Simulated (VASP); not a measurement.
# SiC (P6_3mc) in VASP: notebook

SiC is run at these levels: PBE; tasks: single point.

Program: VASP 6.6.1. These are calculated values, not measurements. Logs are shortened: lines on timing, memory, paths and dates and some standing lists are left out, and cuts for length are marked.

## 1. The cell of the first run

The structure is hexagonal, space group P6_3mc (No. 186). Conventional cell: a = 2.967 Å, b = 2.967 Å, c = 19.393 Å, α = 90.00°, β = 90.00°, γ = 120.00°. Si (site symmetry 3m) has 4 C at 1.82 Å within 2.4 Å. Within 2.4 Å of Si (site symmetry 3m) lie 4 C at 1.82 Å. Within 2.4 Å of Si (site symmetry 3m) lie 4 C at 1.82 Å. Si (site symmetry 3m) has 4 C at 1.82 Å within 2.4 Å. C (site symmetry 3m) has 4 Si at 1.82 Å within 2.4 Å. Within 2.4 Å of C (site symmetry 3m) lie 4 Si at 1.82 Å. Within 2.4 Å of C (site symmetry 3m) lie 4 Si at 1.82 Å. Within 2.4 Å of C (site symmetry 3m) lie 4 Si at 1.82 Å.

## 2. Single point, PBE (9.24 Å³/atom)

File INCAR:

```
PREC     = Accurate       # precision mode
ENCUT    = 520            # plane-wave cutoff, eV
EDIFF    = 1E-6           # SCF threshold, eV
ISMEAR   = 0              # smearing method
SIGMA    = 0.02           # smearing width, eV
LREAL    = Auto         
LASPH    = T              # aspherical terms in the spheres
NELM     = 60             # most SCF steps
ALGO     = Normal         # electronic algorithm
ISIF     = 2              # what is computed and relaxed
LWAVE    = F              # write WAVECAR
LCHARG   = T              # write CHGCAR
GGA      = PE             # functional
LELF     = T              # ELF
LVHAR    = T            
NBANDS   = 46             # bands
```

File KPOINTS:

```
regular mesh
0
Gamma
  12 12 2
```

File POSCAR:

```
SiC
1.0
    2.9665144022      0.0000000000      0.0000000000
   -1.4832572011      2.5690768330      0.0000000000
    0.0000000000      0.0000000000     19.3928978821
Si C
8 8
Direct
    0.3333333333      0.6666666667      0.2501527946
    0.6666666667      0.3333333333      0.7501527946
    0.3333333333      0.6666666667      0.6249907541
    0.6666666667      0.3333333333      0.1249907541
    0.0000000000      0.0000000000      0.0000808743
    0.0000000000      0.0000000000      0.5000808743
    0.3333333333      0.6666666667      0.8751391659
    0.6666666667      0.3333333333      0.3751391659
    0.3333333333      0.6666666667      0.9689023616
    0.6666666667      0.3333333333      0.4689023616
    0.0000000000      0.0000000000      0.0938665873
    0.0000000000      0.0000000000      0.5938665873
    0.3333333333      0.6666666667      0.3441037337
    0.6666666667      0.3333333333      0.8441037337
    0.3333333333      0.6666666667      0.7187637286
    0.6666666667      0.3333333333      0.2187637286
```

Potentials or basis: VASP PAW PBE potentials, release 64 (Si, C).

Launch:

```
cat potpaw_PBE.64/Si/POTCAR potpaw_PBE.64/C/POTCAR > POTCAR
mpirun -np 1 vasp_std > vasp.out
```

OUTCAR:

```text
PREC = Accurate
   ENCUT = 520
   EDIFF = 1E-6
   ISMEAR = 0
   LREAL = Auto
   LASPH = T
   NELM = 60
   ISIF = 2
   GGA = PE

 ion  position               nearest neighbor table
   1  0.333  0.667  0.250-  16 1.82  16 1.82  16 1.82  13 1.82   8 2.97   8 2.97   8 2.97   4 2.97
                             4 2.97   4 2.97
   2  0.667  0.333  0.750-  15 1.82  15 1.82  15 1.82  14 1.82   7 2.97   7 2.97   7 2.97   3 2.97
                             3 2.97   3 2.97
   3  0.333  0.667  0.625-  12 1.82  12 1.82  12 1.82  15 1.82   6 2.97   6 2.97   6 2.97   2 2.97
                             2 2.97   2 2.97
   4  0.667  0.333  0.125-  11 1.82  11 1.82  11 1.82  16 1.82   5 2.97   5 2.97   5 2.97   1 2.97
                             1 2.97   1 2.97
   5  0.000  0.000  0.000-   9 1.82   9 1.82   9 1.82  11 1.82   4 2.97   4 2.97   4 2.97   7 2.97
                             7 2.97   7 2.97
   6  0.000  0.000  0.500-  10 1.82  10 1.82  10 1.82  12 1.82   3 2.97   3 2.97   3 2.97   8 2.97
                             8 2.97   8 2.97
   7  0.333  0.667  0.875-  14 1.82  14 1.82  14 1.82   9 1.82   5 2.97   5 2.97   5 2.97   2 2.97
                             2 2.97   2 2.97
   8  0.667  0.333  0.375-  13 1.82  13 1.82  13 1.82  10 1.82   6 2.97   6 2.97   6 2.97   1 2.97
                             1 2.97   1 2.97
   9  0.333  0.667  0.969-   5 1.82   5 1.82   5 1.82   7 1.82
  10  0.667  0.333  0.469-   6 1.82   6 1.82   6 1.82   8 1.82
  11  0.000  0.000  0.094-   4 1.82   4 1.82   4 1.82   5 1.82
  12  0.000  0.000  0.594-   3 1.82   3 1.82   3 1.82   6 1.82
  13  0.333  0.667  0.344-   8 1.82   8 1.82   8 1.82   1 1.82
  14  0.667  0.333  0.844-   7 1.82   7 1.82   7 1.82   2 1.82
  15  0.333  0.667  0.719-   2 1.82   2 1.82   2 1.82   3 1.82
  16  0.667  0.333  0.219-   1 1.82   1 1.82   1 1.82   4 1.82

  LATTYP: Found a hexagonal cell.
 ALAT       =     2.9665144022
 C/A-ratio  =     6.5372673963

  Lattice vectors:

 A1 = (   2.9665144022,   0.0000000000,   0.0000000000)
 A2 = (  -1.4832572011,   2.5690768330,   0.0000000000)
 A3 = (   0.0000000000,   0.0000000000,  19.3928978821)

Analysis of symmetry for initial positions (statically):
=====================================================================
 Subroutine PRICEL returns:
 Original cell was already a primitive cell.

 Routine SETGRP: Setting up the symmetry group for a
 hexagonal supercell.

 Subroutine GETGRP returns: Found 12 space group operations
 (whereof  6 operations were pure point group operations)
 out of a pool of 24 trial point group operations.

The static configuration has the point symmetry C_3v.
 The point group associated with its full space group is C_6v.

Analysis of symmetry for dynamics (positions and initial velocities):
=====================================================================
 Subroutine PRICEL returns:
 Original cell was already a primitive cell.

[... 150 lines left out ...]
   EFERMI =   0.00;   METHOD = LEGACY
   ISMEAR =     0;   SIGMA  =   0.02  broadening in eV -4-tet -1-fermi 0-gaus
   EFERMI_NEDOS =   21; number of points for ismear=-14 and -15
   IALGO  =     38    algorithm
   IMIX   =      4    mixing-type and parameters
     AMIX     =   0.40;   BMIX     =  1.00
     AMIX_MAG =   1.60;   BMIX_MAG =  1.00
  volume/ion in A,a.u.               =       9.24        62.34
  Fermi-wavevector in a.u.,A,eV,Ry     =   1.238548  2.340516 20.871342  1.534000
  Thomas-Fermi vector in A             =   2.373068
   LORBIT       =      0    0 simple, 1 ext, 2 COOP (PROOUT), +10 PAW based schemes
   GGA     = PE    functional components
   LHFCALC =     F    Hartree Fock is set to
   AEXX    =    0.0000 exact exchange contribution
   IVDW    =     0    specifies the selected vdW correction
   LEPSILON=     F    determine dielectric tensor
   LRPA    =     F    only Hartree local field effects (RPA)
 non-spin polarized calculation
 Gauss-broadening in eV      SIGMA  =   0.02
  energy-cutoff  :      520.00
  volume of cell :      147.80
 maximum number of plane-waves:      4068
 NGX is ok and might be reduce to    24

 number of electron      64.0000005 magnetization

 Free energy of the ion-electron system (eV)
  ---------------------------------------------------
  ext. energy  EPLUGINS =         0.00000000
  ---------------------------------------------------
  free energy    TOTEN  =      -118.51977690 eV

  energy without entropy =     -118.51977690  energy(sigma->0) =     -118.51977690

 E-fermi :   9.6057     XC(G=0): -11.8570

 val. band max:        9.4669063676   @ k =   0.0000   0.0000   0.0000
 cond. band min:      11.1804571335   @ k =   0.5000   0.0000   0.0000
 fundamental gap:      1.7135507659
 Fermi energy:         9.6057191823

 k-point     1 :       0.0000    0.0000    0.0000
  band No.  band energies     occupation
      1      -6.8977      2.00000
      2      -6.5868      2.00000
      3      -6.5411      2.00000
      4      -5.5962      2.00000
      5      -5.5755      2.00000
      6      -4.0937      2.00000
[... 1117 lines left out ...]
     43      17.0243      0.00000
     44      17.0243      0.00000

 [... further k-points ...]

 [bands above 44 left out]

------------------------ aborting loop because EDIFF is reached ----------------------------------------

  FORCE on cell =-STRESS in cart. coord.  units (eV):
  Direction    XX          YY          ZZ          XY          YZ          ZX
  --------------------------------------------------------------------------------------
  -------------------------------------------------------------------------------------
  Total       32.1274126     32.1274126     32.1037919      0.0000000      0.0000000      0.0000000
  in kB      348.2732098    348.2732098    348.0171530      0.0000000      0.0000000      0.0000000
  external PRESSURE =     348.1878575 kB  Pullay stress =       0.0000000 kB

 VOLUME and BASIS-vectors are now :
 -----------------------------------------------------------------------------
  energy-cutoff  :      520.00
  volume of cell :      147.80
      direct lattice vectors                 reciprocal lattice vectors
     2.966514402  0.000000000  0.000000000     0.337095953  0.194622439  0.000000000
    -1.483257201  2.569076833  0.000000000     0.000000000  0.389244879  0.000000000
     0.000000000  0.000000000 19.392897882     0.000000000  0.000000000  0.051565269

 POSITION                                       TOTAL-FORCE (eV/Angst)
 -----------------------------------------------------------------------------------
     -0.00000      1.71272      4.85119         0.000000      0.000000     -0.002827
      1.48326      0.85636     14.54764        -0.000000     -0.000000     -0.002827
     -0.00000      1.71272     12.12038        -0.000000      0.000000      0.000102
      1.48326      0.85636      2.42393        -0.000000     -0.000000      0.000102
      0.00000      0.00000      0.00157        -0.000000     -0.000000      0.000111
      0.00000      0.00000      9.69802         0.000000     -0.000000      0.000111
[... 8 lines left out ...]
     -0.00000      1.71272     13.93891        -0.000000     -0.000000     -0.000860
      1.48326      0.85636      4.24246         0.000000      0.000000     -0.000860
 -----------------------------------------------------------------------------------
    total drift:                                0.000000      0.000000      0.008381

  FREE ENERGIE OF THE ION-ELECTRON SYSTEM (eV)
  ---------------------------------------------------
  free  energy   TOTEN  =      -118.5197769011 eV

  energy  without entropy=     -118.5197769011  energy(sigma->0) =     -118.51977690
```

OSZICAR:

```text
N       E                     dE             d eps       ncg     rms          rms(c)
DAV:   1     0.188142085654E+03    0.18814E+03   -0.29867E+04  3496   0.126E+03
DAV:   2    -0.119509257018E+03   -0.30765E+03   -0.29044E+03  4454   0.230E+02
DAV:   3    -0.135857368053E+03   -0.16348E+02   -0.16231E+02  4418   0.509E+01
DAV:   4    -0.136090091732E+03   -0.23272E+00   -0.23227E+00  4400   0.691E+00
DAV:   5    -0.136094670326E+03   -0.45786E-02   -0.45759E-02  4336   0.919E-01    0.286E+01
DAV:   6    -0.119266070278E+03    0.16829E+02   -0.46987E+01  4230   0.232E+01    0.131E+01
DAV:   7    -0.118589847749E+03    0.67622E+00   -0.57774E+00  4384   0.829E+00    0.520E+00
DAV:   8    -0.118525773270E+03    0.64074E-01   -0.39478E-01  4158   0.223E+00    0.148E+00
DAV:   9    -0.118518936187E+03    0.68371E-02   -0.41752E-02  4320   0.846E-01    0.194E-01
DAV:  10    -0.118519611984E+03   -0.67580E-03   -0.25936E-03  4336   0.205E-01    0.111E-01
DAV:  11    -0.118519775911E+03   -0.16393E-03   -0.25684E-04  4120   0.836E-02    0.226E-02
DAV:  12    -0.118519774550E+03    0.13616E-05   -0.20351E-05  4526   0.178E-02    0.976E-03
DAV:  13    -0.118519776433E+03   -0.18832E-05   -0.26612E-06  3264   0.726E-03    0.547E-03
DAV:  14    -0.118519776901E+03   -0.46811E-06   -0.26139E-07  2526   0.281E-03
   1 F= -.11851978E+03 E0= -.11851978E+03  d E =-.939690E-25
```

stdout:

```text
POSCAR found type information on POSCAR SiC
 POSCAR found :  2 types and      16 ions
 scaLAPACK will be used
 LDA part: xc-table for (Slater+PW92), standard interpolation
 POSCAR, INCAR and KPOINTS ok, starting setup
 FFT: planning ... GRIDC
 FFT: planning ... GRID_SOFT
 FFT: planning ... GRID
 WAVECAR not read
 entering main loop
```

It took 10 min on 1 thread of Oxide Virtual Turin-like, shared host; peak memory 0.32 GiB.

What came out:

- Free energy: -118.5198 eV
- Pressure: 34.8 GPa
- Largest force: 0.004 eV/Å
- Band gap on the k mesh: 1.71 eV (least direct gap 2.82 eV)

Forces on the atoms (eV/Å):
```
Si   0.000  0.000 -0.003
Si   0.000  0.000 -0.003
Si   0.000  0.000  0.000
Si   0.000  0.000  0.000
Si   0.000  0.000  0.000
Si   0.000  0.000  0.000
Si   0.000  0.000  0.001
Si   0.000  0.000  0.001
C    0.000  0.000  0.000
C    0.000  0.000  0.000
C    0.000  0.000 -0.002
C    0.000  0.000 -0.002
C    0.000  0.000  0.004
C    0.000  0.000  0.004
C    0.000  0.000 -0.001
C    0.000  0.000 -0.001
```

Levels at points of the mesh, in eV from the valence-band top:
```tsv
k point	band 29	band 30	band 31	band 32	band 33	band 34	band 35	band 36
(0.00, 0.00, 0.00)	-0.18	-0.03	0.00	0.00	6.23	6.28	6.66	6.89
(0.50, 0.00, 0.00)	-1.60	-1.57	-1.46	-1.11	1.71	1.95	2.98	3.19
(0.00, 0.00, 0.50)	-0.06	-0.06	-0.06	-0.06	6.25	6.25	6.75	6.75
(0.50, 0.00, 0.50)	-1.69	-1.69	-1.24	-1.24	1.85	1.85	3.02	3.02
```

Caveat: the cell stands under pressure.

(Continued in part 2 of 2.)
